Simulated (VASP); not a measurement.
Runs of VASP 6.6.1 on Be. The structure is that of space group I4_1/amd (No. 141), or close to it. The cells are those of the table. 

| task | cell | cutoff (eV) | gap on the mesh (eV) | pressure (GPa) |
| --- | --- | --- | --- | --- |
| relaxation of cell and atoms | relaxed to 37 GPa from a = 2.708 Å, angles 97.5, 97.5, 137.5°, 2 atoms | 600 | none | 37.0 |
| single point | a = 2.819 Å, angles 96.9, 96.9, 139.4°, 2 atoms | 520 | none | (a) |
| relaxation of cell and atoms | relaxed to 37 GPa from a = 2.820 Å, angles 96.9, 96.9, 139.4°, 2 atoms | 600 | none | 37.0 |
| single point | a = 2.820 Å, angles 96.9, 96.9, 139.4°, 2 atoms | 520 | none | 37.6 |

Alike in all rows: level LDA; potentials or basis VASP PAW LDA potentials, release 64 (Be); no spin polarisation; k mesh 22 × 22 × 22; smearing fermi-dirac 0.1 eV.

Task: Fill in the values left out.

Result: (a) 37.7.

Caveats: the cell is relaxed towards a set pressure, so the run minimises the enthalpy, not the energy (at least some runs); the cell stands under pressure (at least some runs).

A gap of «none» marks levels without a gap at the run's occupations.

Wall time of the runs with 2 atoms in the input: LDA single point (2 runs), 62 to 81 s each; LDA cell relaxation (2 runs), 80 s to 2.6 min each. They ran on one MPI rank of virtual AMD Turin. Launch command: `mpirun -np 1 vasp_std > vasp.out`. The times give a sense of scale, and aren't a controlled comparison. The hosts were shared, so the times are rough.
